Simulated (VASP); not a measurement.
Runs of VASP 6.6.1 on BP. The structure is that of space group F-43m (No. 216), or close to it. The cells are those of the table. 

```tsv
cell	gap on the mesh (eV)	pressure (GPa)
a = 3.163 Å, angles 60.0°, 2 atoms	1.39	7.1
a = 3.119 Å, angles 60.0°, 2 atoms	1.33	(b)
a = 3.073 Å, angles 60.0°, 2 atoms	1.27	27.0
a = 2.926 Å, angles 60.0°, 2 atoms	(a)	(c)
a = 3.238 Å, angles 60.0°, 2 atoms	1.48	-5.1
```

Alike in all rows: task single point; level r2SCAN; potentials or basis VASP PAW PBE potentials, release 64 (B, P); no spin polarisation; k mesh 10 × 10 × 10; cutoff (eV) 550; smearing gaussian 0.01 eV.

Task: Fill in the values left out.

Result: (a) 0.93; (b) 16.1; (c) 76.3.

Caveats: the PAW data sets were made with another functional, which shifts forces and pressure a little; the cell stands under pressure (at least some runs); the cell stands under tension (at least some runs).

A k mesh can miss the band edges.

Cost: 5 timed runs behind this (r2SCAN single point; inputs of 2 atoms) needed 18 s to 1.7 min of wall time each (median 24 s), on one MPI rank of Intel Xeon 8481C. Launch command: `mpirun -np 1 vasp_std > vasp.out`. The hosts were shared with other jobs.
